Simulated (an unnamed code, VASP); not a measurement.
# One calculation of BN, two programs

The input POSCAR:

```
BN
1.0
    0.0000000000      1.7687289557      1.8201559063
    1.7687289557      0.0000000000      1.8201559063
    1.7687289557      1.7687289557      0.0000000000
B N
1 1
Direct
    0.0000000000      0.0000000000      0.0000000000
    0.2500000000      0.2500000000      0.2500000000
```

Contents of INCAR.step1:

```
SYSTEM = BN
PREC = Accurate
ENCUT = 1460
ISMEAR = 0
SIGMA = 0.01
LREAL = .False.
LASPH = .True.
NELM = 120
NBANDS = 11
GGA = PE
ALGO = Normal
EDIFF = 1E-5
LWAVE = .True.
LCHARG = .False.
GGA_COMPAT = .False.
```

File INCAR.step2:

```
SYSTEM = BN
PREC = Accurate
ENCUT = 1460
EDIFF = 1E-6
ISMEAR = 0
SIGMA = 0.01
LREAL = .False.
LASPH = .True.
NELM = 120
ALGO = Normal
ISIF = 2
LWAVE = .False.
LCHARG = .False.
METAGGA = R2SCAN
LMIXTAU = .True.
NBANDS = 11
ISTART = 1
GGA_COMPAT = .False.
```

File KPOINTS:

```
Automatic mesh
0
Gamma
  12 12 12
  0 0 0
```

Input for the unnamed code:

```yaml
crystal:
  lattice:
    - [0.0, 1.7687289557, 1.8201559063]
    - [1.7687289557, 0.0, 1.8201559063]
    - [1.7687289557, 1.7687289557, 0.0]
  atoms:
    - { symbol: B, position: [0.0, 0.0, 0.0] }
    - { symbol: "N", position: [0.25, 0.25, 0.25] }
kpoints:
  mp_grid: { grid: [12, 12, 12] }
  band_path:
    path:
      - [0.0, 0.0, 0.0]
      - [-0.5, -0.5, 0.0]
      - [-0.375, -0.375, 0.25]
      - [-0.375, 0.0, 0.375]
      - [0.0, 0.0, 0.5]
      - [-0.5, -0.25, 0.25]
      - [0.0, 0.5, 0.5]
    npoints: 1
hamiltonian:
  xc: r2scan
scf:
  occupations: { method: fixed }
  n_extra_bands: 4
output:
  forces: true
  stress: true
  eigenvalues: true
```

Change from the starting cell: epitaxial_xy strain -2.0%.

Alike in both runs: task single point; functional r2SCAN; k mesh 12 × 12 × 12; no spin polarisation.

```csv
,VASP,unnamed code
version,VASP 6.6.1,unnamed code
potentials or method,"VASP PAW PBE potentials, release 64 (B_h, N_h)","plane waves, PAW"
plane-wave cutoff (eV),1460,500
occupations,"gaussian, width 0.01 eV",fixed
valence electrons in the cell,8,8
```

VASP gave:

```
gap on the k mesh at the Fermi level (eV)                     : 4.76
pressure (GPa)                                                : 12.8
traceless stress, the component that is largest in VASP (GPa) : -13.34
```

Problem. Estimate the unnamed code's values.

Solution. gap on the k mesh at the Fermi level (eV): 4.77; pressure (GPa): 13.3; traceless stress, the component that is largest in VASP (GPa): -13.30.

VASP's potentials were made for PBE, not for r2SCAN.

Time and hardware:

- unnamed code: 1.8 s of wall time on 2 threads of an AMD EPYC 7R13 (Zen 3), started by `dft run input.yaml --threads 2 --pin off --max-ram 20275MiB --backend cpu --events-out ev --progress --plain --runs-dir out`.

Each run was timed once on a host shared with other jobs, which can slow it. A time includes anything else that the run computed. The unnamed code was a development build.
